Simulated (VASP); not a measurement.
Wanted: the native input for a VASP 6.6.1 run.

```yaml
Task: single point
Functional: PBE
Potentials_or_basis: VASP PAW PBE potentials, release 64 (Nb_sv)
Cutoff: 520 eV
k_mesh: 11 × 11 × 11
Occupations: fermi-dirac, width 0.08 eV
Spin: no spin polarisation
Dipole_correction: no
Further_INCAR_settings: ALGO = Normal; EDIFF = 1e-06; NBANDS = 20
```

The structure of Nb lies in POSCAR:

```
Nb
1.0
    0.0000000000      2.8964242119      2.8964242119
    2.8964242119      0.0000000000      2.8964242119
    2.8964242119      2.8964242119      0.0000000000
Nb
2
Direct
    0.0000000000      0.0000000000      0.0000000000
    0.2500000000      0.2500000000      0.2500000000
```

This isn't the form of Nb at room conditions, which is bcc.

One way to write it, as run:

INCAR

```
PREC = Accurate
ENCUT = 520
EDIFF = 1E-6
ISMEAR = -1
SIGMA = 0.08
LREAL = False
LASPH = True
NELM = 80
ALGO = Normal
ISIF = 2
LWAVE = False
LCHARG = True
GGA = PE
LELF = True
LVHAR = True
NBANDS = 20
```

KPOINTS

```
regular mesh
0
Gamma
  11 11 11
```

Potentials or basis: VASP PAW PBE potentials, release 64 (Nb_sv).

The run is started by

```console
$ cat potpaw_PBE.64/Nb_sv/POTCAR > POTCAR
$ mpirun -np 1 vasp_std > vasp.out
```

Results of the run:

```json
{
  "Pressure": "4.6 GPa",
  "Band gap on the k mesh": "zero (bands 13 and 14 overlap by 1.30 eV)"
}
```

Caveat: the cell stands under pressure.

Run time: 24 s on 1 thread of Intel(R) Xeon(R) 6975P-C (Granite Rapids), with other jobs on the host, peak memory 0.19 GiB.
